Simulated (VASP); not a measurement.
Here is a VASP 6.6.1 calculation.

Contents of POSCAR:

```
Os
1.0
    4.8787060229      0.0000000000      0.0000000000
    0.0000000000      4.8787060229      0.0000000000
    0.0000000000      0.0000000000      4.8787060229
Os
8
Direct
    0.0000000000      0.0000000000      0.0000000000
    0.5000000000      0.5000000000      0.5000000000
    0.2500000000      0.0000000000      0.5000000000
    0.7500000000      0.0000000000      0.5000000000
    0.5000000000      0.2500000000      0.0000000000
    0.5000000000      0.7500000000      0.0000000000
    1.0000000000      0.5000000000      0.2500000000
    1.0000000000      0.5000000000      0.7500000000
```

INCAR.step1

```
  ALGO = Normal
  EDIFF = 1E-4
  ENCUT = 520
  GGA = PE
  ISMEAR = -1
  LASPH = True
  LCHARG = False
  LREAL = False
  LWAVE = True
  NBANDS = 42
  NELM = 60
  PREC = Accurate
  SIGMA = 0.1
```

Contents of INCAR.step2:

```
  ALGO = Normal
  EDIFF = 1E-6
  ENCUT = 520
  ISIF = 2
  ISMEAR = -1
  ISTART = 1
  LASPH = True
  LCHARG = False
  LMIXTAU = True
  LREAL = False
  LWAVE = False
  METAGGA = R2SCAN
  NBANDS = 42
  NELM = 60
  PREC = Accurate
  SIGMA = 0.1
```

File KPOINTS:

```
k-points
0
Gamma
  7 7 7
```

Potentials or basis: VASP PAW PBE potentials, release 64 (Os).

Launch:

```console
$ cat potpaw_PBE.64/Os/POTCAR > POTCAR
$ cp INCAR.step1 INCAR
$ mpirun -np 1 vasp_std > vasp.out
$ cp INCAR.step2 INCAR
$ mpirun -np 1 vasp_std > vasp.out
```

(1) What does it give for the band gap on the k mesh?

(2) Estimate the pressure.

Results:

(1) zero (bands 32 and 33 overlap by 0.70 eV).

(2) 0.6 GPa.

Caveat: the PAW data sets were made with another functional, which shifts forces and pressure a little; spin-orbit coupling is left out, which moves the levels of the heavy elements.

The r2SCAN single point behind this (8 atoms in its input) took 3.3 min of wall time on one MPI rank of Intel Xeon 8481C. The host was shared, so the time is rough.
